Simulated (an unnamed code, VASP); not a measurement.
TaRu in VASP and in the unnamed code

```
CELL_PARAMETERS angstrom
3.05300 0.00000 0.00000
0.00000 3.05300 0.00000
0.00000 0.00000 3.38900
ATOMIC_POSITIONS crystal
Ta 0.50000 0.50000 0.50000
Ru 0.00000 0.00000 0.00000
```

Alike in both runs: task single point; functional LDA; k mesh 11 × 11 × 10; occupations fermi-dirac, width 0.05 eV; no spin polarisation.

|  | VASP | unnamed code |
| --- | --- | --- |
| version | VASP 6.6.1 | unnamed code |
| potentials or method | VASP PAW LDA potentials, release 64 (Ta_pv, Ru_pv), cutoff 520 eV | all-electron LAPW, scalar-relativistic |

The unnamed code gave:

| Item | Value |
| --- | --- |
| pressure (GPa) | -10.3 |
| traceless stress, the component that is largest in VASP (GPa) | 0.85 |

Question: Estimate VASP's values.

Answer: Pressure (GPa): -9.6; traceless stress, the component that is largest in VASP (GPa): 0.74.

LDA's correlation is that of Perdew and Zunger in VASP and of Perdew and Wang (1992) in the unnamed code. The unnamed code ran all-electron here, and VASP with PAW potentials.

Spin-orbit coupling is off throughout.

Time and hardware:

|  | VASP | unnamed code |
| --- | --- | --- |
| wall time | not given | 83 s |
| run on | 1 core | 1 thread |
| processor | AMD EPYC 7R13 | Arm Neoverse V2 |
| launch command | `mpirun -np 1 vasp_std > vasp.out` | `dft run input.yaml --threads 1 --pin off --max-ram 3072MiB --backend cpu --events-out ev --progress --plain --runs-dir out` |

Each run was timed once on a host shared with other jobs, which can slow it. A run may also have computed things that aren't shown. The unnamed code was a development build.
